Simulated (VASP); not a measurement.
# CuO in VASP: single point with PBE

Aim: the single point of CuO with PBE.

Program: VASP 6.6.1. These are calculated values, not measurements. Logs are shortened: lines on timing, memory, paths and dates and some standing lists are left out, and cuts for length are marked.

## Step 1: The cell of the first run

The typed cell holds 4 atoms: a = 2.950 Å, b = 2.950 Å, c = 5.149 Å, α = 90.00°, β = 89.99°, γ = 89.86°.

## Step 2: Single point, PBE

The input, INCAR:

```
PREC = Accurate
ENCUT = 520
EDIFF = 1E-7
ISMEAR = -1
SIGMA = 0.05
LREAL = F
LASPH = T
NELM = 60
ALGO = Normal
ISIF = 2
LWAVE = F
LCHARG = F
GGA = PE
NBANDS = 25
```

The input, KPOINTS:

```
regular mesh
0
Gamma
  10 10 5
```

The input, POSCAR:

```
CuO
1.0
    2.0834907439     -2.0820137157      0.1635645242
    2.0804182571      2.0848748599      0.1663745927
   -0.4061614094     -0.0043456555      5.1324938685
Cu O
2 2
Direct
    0.0000036137      0.4999905429      0.0000000770
    0.4999897989      0.0000033176      0.5000001129
    0.4999509594      0.4999966792      0.2499997058
    0.5000556280      0.5000094503      0.7500000943
```

Potentials or basis: VASP PAW PBE potentials, release 64 (Cu, O).

The run is started by

```console
$ cat potpaw_PBE.64/Cu/POTCAR potpaw_PBE.64/O/POTCAR > POTCAR
$ mpirun -np 1 vasp_std > vasp.out
```

OUTCAR:

```text
PREC = Accurate
   ENCUT = 520
   EDIFF = 1E-7
   ISMEAR = -1
   LREAL = F
   LASPH = T
   NELM = 60
   ISIF = 2
   GGA = PE

 ion  position               nearest neighbor table
   1  0.000  0.500  0.000-   4 1.96   3 1.96   3 1.96   4 1.96
   2  0.500  0.000  0.500-   4 1.96   3 1.96   4 1.96   3 1.96
   3  0.500  0.500  0.250-   1 1.96   2 1.96   2 1.96   1 1.96
   4  0.500  0.500  0.750-   1 1.96   2 1.96   2 1.96   1 1.96

  LATTYP: Found a triclinic cell.
 ALAT       =     2.9499946010
 B/A-ratio  =     1.4125078922
 C/A-ratio  =     2.2475114187
 COS(alpha) =     0.0000862057
 COS(beta)  =     0.4461286115
 COS(gamma) =     0.7062516819

  Lattice vectors:

 A1 = (  -2.0834907439,   2.0820137157,  -0.1635645242)
 A2 = (  -0.0030724868,   4.1668885756,   0.0028100685)
 A3 = (  -3.7577475916,   0.0014845113,  -5.4624329854)

Analysis of symmetry for initial positions (statically):
=====================================================================
 Subroutine PRICEL returns:
 Original cell was already a primitive cell.

 Routine SETGRP: Setting up the symmetry group for a
 triclinic supercell.

 Subroutine GETGRP returns: Found  1 space group operations
 (whereof  1 operations were pure point group operations)
 out of a pool of  2 trial point group operations.

The static configuration has the point symmetry C_1 .

Analysis of symmetry for dynamics (positions and initial velocities):
=====================================================================
 Subroutine PRICEL returns:
 Original cell was already a primitive cell.

 Routine SETGRP: Setting up the symmetry group for a
 triclinic supercell.

 Subroutine GETGRP returns: Found  1 space group operations
 (whereof  1 operations were pure point group operations)
 out of a pool of  2 trial point group operations.

The dynamic configuration has the point symmetry C_1 .

 Subroutine INISYM returns: Found  1 space group operations
 (whereof  1 operations are pure point group operations),
 and found     1 'primitive' translations

----------------------------------------------------------------------------------------

                                     Primitive cell

  volume of cell :      44.8050

[... 88 lines left out ...]
   LSORBIT =      F    spin-orbit coupling
   LASPH  =      T    aspherical Exc in radial PAW
   ENCUT  =  520.0 eV  38.22 Ry    6.18 a.u.   5.49  5.49  9.57*2*pi/ulx,y,z
   NELM   =     60;   NELMIN=  2; NELMDL= -5     # of ELM steps
   EDIFF  = 0.1E-06   stopping-criterion for ELM
   LREAL  =      F    real-space projection
   EDIFFG = 0.1E-05   stopping-criterion for IOM
   NSW    =      0    number of steps for IOM
   IBRION =     -1    ionic relax: 0-MD 1-quasi-New 2-CG
   NFREE  =      0    steps in history (QN), initial steepest desc. (CG)
   ISIF   =      2    stress and relaxation
   ISYM   =      2    0-nonsym 1-usesym 2-fastsym
   POTIM  = 0.5000    time-step for ionic-motion
   TEBEG  =    0.0;   TEEND  =   0.0 temperature during run
   PSTRESS=    0.0 pullay stress
   NELECT =      34.0000    total number of electrons
   NUPDOWN=      -1.0000    fix difference up-down
   EMIN   =  10.00;   EMAX   =-10.00  energy-range for DOS
   EFERMI =   0.00;   METHOD = LEGACY
   ISMEAR =    -1;   SIGMA  =   0.05  broadening in eV -4-tet -1-fermi 0-gaus
   EFERMI_NEDOS =   21; number of points for ismear=-14 and -15
   IALGO  =     38    algorithm
   IMIX   =      4    mixing-type and parameters
     AMIX     =   0.40;   BMIX     =  1.00
     AMIX_MAG =   1.60;   BMIX_MAG =  1.00
  volume/ion in A,a.u.               =      11.20        75.59
  Fermi-wavevector in a.u.,A,eV,Ry     =   1.493226  2.821788 30.337235  2.229724
  Thomas-Fermi vector in A             =   2.605654
   LORBIT       =      0    0 simple, 1 ext, 2 COOP (PROOUT), +10 PAW based schemes
   GGA     = PE    functional components
   LHFCALC =     F    Hartree Fock is set to
   AEXX    =    0.0000 exact exchange contribution
   IVDW    =     0    specifies the selected vdW correction
   LEPSILON=     F    determine dielectric tensor
   LRPA    =     F    only Hartree local field effects (RPA)
 non-spin polarized calculation
  energy-cutoff  :      520.00
  volume of cell :       44.81
 maximum number of plane-waves:      1229
 NGX is ok and might be reduce to    24
   NGX = 11   NGY = 11   NGZ = 19

 number of electron      34.0000019 magnetization

 Free energy of the ion-electron system (eV)
  ---------------------------------------------------
  ext. energy  EPLUGINS =         0.00000000
  ---------------------------------------------------
  free energy    TOTEN  =       -19.73796624 eV

  energy without entropy =      -19.71718534  energy(sigma->0) =      -19.72757579

 E-fermi :   4.7401     XC(G=0): -11.2551

 val. band max:        4.7312985345   @ k =   0.1000  -0.1000   0.4000
 cond. band min:       4.7996876194   @ k =  -0.2000   0.4000   0.4000
 fundamental gap:      0.0683890849
 Fermi energy:         4.7401301535

 k-point     1 :       0.0000    0.0000    0.0000
  band No.  band energies     occupation
      1     -14.9495      2.00000
      2     -13.6535      2.00000
      3      -3.2340      2.00000
      4      -0.6057      2.00000
      5      -0.6008      2.00000
      6       1.0832      2.00000
[... 661 lines left out ...]
     24      16.8337      0.00000
     25      19.7317      0.00000

 [... further k-points ...]

------------------------ aborting loop because EDIFF is reached ----------------------------------------

  FORCE on cell =-STRESS in cart. coord.  units (eV):
  Direction    XX          YY          ZZ          XY          YZ          ZX
  --------------------------------------------------------------------------------------
  -------------------------------------------------------------------------------------
  Total        0.1510325      0.1595844      0.2642468     -0.0008267      0.0002225     -0.0095083
  in kB        5.4007518      5.7065576      9.4491664     -0.0295619      0.0079557     -0.3400079
  external PRESSURE =       6.8521586 kB  Pullay stress =       0.0000000 kB

 VOLUME and BASIS-vectors are now :
 -----------------------------------------------------------------------------
  energy-cutoff  :      520.00
  volume of cell :       44.81
      direct lattice vectors                 reciprocal lattice vectors
     2.083490744 -2.082013716  0.163564524     0.238842165 -0.239823716  0.018697787
     2.080418257  2.084874860  0.166374593     0.238482415  0.240150201  0.019075710
    -0.406161409 -0.004345656  5.132493869    -0.015342156 -0.000141888  0.193622831

 POSITION                                       TOTAL-FORCE (eV/Angst)
 -----------------------------------------------------------------------------------
      1.04020      1.04241      0.08319         0.000117      0.000145     -0.000098
      0.83865     -1.04315      2.64803         0.000121     -0.000154     -0.000026
      1.98031      0.00044      1.44808        -0.000099      0.000082     -0.000264
      1.77747     -0.00192      4.01435        -0.000139     -0.000073      0.000388
 -----------------------------------------------------------------------------------
    total drift:                               -0.000018      0.000001      0.000204

  FREE ENERGIE OF THE ION-ELECTRON SYSTEM (eV)
  ---------------------------------------------------
  free  energy   TOTEN  =       -19.7379662395 eV

  energy  without entropy=      -19.7171853410  energy(sigma->0) =      -19.72757579
```

OSZICAR:

```text
N       E                     dE             d eps       ncg     rms          rms(c)
DAV:   1     0.302091637712E+03    0.30209E+03   -0.16382E+04 13185   0.209E+03
DAV:   2     0.135156422071E+02   -0.28858E+03   -0.26561E+03 12841   0.392E+02
DAV:   3    -0.247030455367E+02   -0.38219E+02   -0.36207E+02 16024   0.159E+02
DAV:   4    -0.260557420165E+02   -0.13527E+01   -0.13457E+01 15691   0.316E+01
DAV:   5    -0.260817787663E+02   -0.26037E-01   -0.26025E-01 16259   0.389E+00    0.179E+01
DAV:   6    -0.237131496947E+02    0.23686E+01   -0.39360E+01 18011   0.154E+02    0.141E+01
DAV:   7    -0.196694545493E+02    0.40437E+01   -0.11029E+01 15400   0.116E+02    0.258E+00
DAV:   8    -0.197736439319E+02   -0.10419E+00   -0.15758E+00 13263   0.841E+00    0.163E+00
DAV:   9    -0.197436039168E+02    0.30040E-01   -0.63411E-02 19188   0.634E+00    0.575E-01
DAV:  10    -0.197402432376E+02    0.33607E-02   -0.21868E-02 19533   0.337E+00    0.516E-01
DAV:  11    -0.197386121297E+02    0.16311E-02   -0.54512E-03 21066   0.204E+00    0.330E-01
DAV:  12    -0.197379016995E+02    0.71043E-03   -0.46589E-03 19361   0.776E-01    0.542E-02
DAV:  13    -0.197379395945E+02   -0.37895E-04   -0.37063E-04 19362   0.308E-01    0.404E-02
DAV:  14    -0.197379671788E+02   -0.27584E-04   -0.49073E-05 18019   0.116E-01    0.104E-02
DAV:  15    -0.197379662773E+02    0.90149E-06   -0.46643E-06 19484   0.287E-02    0.467E-03
DAV:  16    -0.197379662395E+02    0.37752E-07   -0.75806E-07 18370   0.955E-03
   1 F= -.19737966E+02 E0= -.19727576E+02  d E =-.207809E-01
```

stdout:

```text
POSCAR found type information on POSCAR CuO
 POSCAR found :  2 types and       4 ions
 scaLAPACK will be used
 LDA part: xc-table for (Slater+PW92), standard interpolation
 POSCAR, INCAR and KPOINTS ok, starting setup
 FFT: planning ... GRIDC
 FFT: planning ... GRID_SOFT
 FFT: planning ... GRID
 WAVECAR not read
 entering main loop
```

Wall time 2.3 min (1 thread of AMD EPYC 9R45 (Zen 5), shared host); peak memory 0.31 GiB.

Results:

* Free energy: -19.7380 eV
* Pressure: 0.7 GPa
* Band gap on the k mesh: zero (bands 17 and 18 overlap by 0.92 eV)

Levels at points of the mesh, in eV from the Fermi level:
| k point | band 15 | band 16 | band 17 | band 18 | band 19 | band 20 |
| --- | --- | --- | --- | --- | --- | --- |
| (0.00, 0.00, 0.00) | -2.25 | -1.86 | 0.69 | 0.69 | 1.41 | 6.11 |
| (0.50, 0.00, 0.00) | -1.55 | -1.47 | 0.24 | 0.49 | 3.78 | 5.84 |
| (0.00, 0.50, 0.00) | -1.55 | -1.47 | 0.24 | 0.49 | 3.78 | 5.84 |
| (0.50, 0.50, 0.00) | -1.59 | -1.18 | -1.18 | 1.13 | 2.18 | 7.23 |

Caveat: semilocal functionals often make such compounds metallic where correlation or magnetic order opens a gap, which also shifts bond lengths. With open d or f shells a metallic result of PBE can be an artefact of self-interaction; +U or a hybrid may open a gap.

The gap in the log of VASP goes by the Fermi energy; the results here count the filled bands.